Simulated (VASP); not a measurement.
A run of VASP 6.6.1 is set up as follows.

Contents of INCAR:

```
PREC     = Accurate       # precision mode
ENCUT    = 520            # plane-wave cutoff, eV
EDIFF    = 1E-6           # SCF threshold, eV
ISMEAR   = 0              # smearing method
SIGMA    = 0.02           # smearing width, eV
LREAL    = F              # projectors in reciprocal space
LASPH    = T              # aspherical terms in the spheres
NELM     = 120            # most SCF steps
ALGO     = Normal         # electronic algorithm
ISIF     = 2              # what is computed and relaxed
LWAVE    = F              # write WAVECAR
LCHARG   = F              # write CHGCAR
LDIPOL   = T            
IDIPOL   = 3            
DIPOL    = 0.5 0.5 0.500
GGA      = PE             # functional
NBANDS   = 11             # bands
GGA_COMPAT= F            
NELMDL   = -8
```

The input KPOINTS:

```
regular mesh
0
Gamma
  9 9 1
```

POSCAR

```
MgO
1.0
    3.3060000000      0.0000000000      0.0000000000
   -1.6530000000      2.8630799849      0.0000000000
    0.0000000000      0.0000000000     28.0000000000
Mg O
1 1
Direct
    0.3333333333      0.6666666667      0.5000000000
    0.6666666667      0.3333333333      0.5000000000
```

Potentials or basis: VASP PAW PBE potentials, release 64 (Mg, O).

Launch:

```sh
$ cat potpaw_PBE.64/Mg/POTCAR potpaw_PBE.64/O/POTCAR > POTCAR
$ mpirun -np 1 vasp_std > vasp.out
```

(1) Predict the band gap on the k mesh.

Answers

(1) 3.36 eV (least direct gap 3.69 eV).

The PBE single point behind this (2 atoms in its input) needed 88 s (wall time) on one MPI rank of Intel Xeon 8481C. The host was shared with other jobs, which can slow a run.
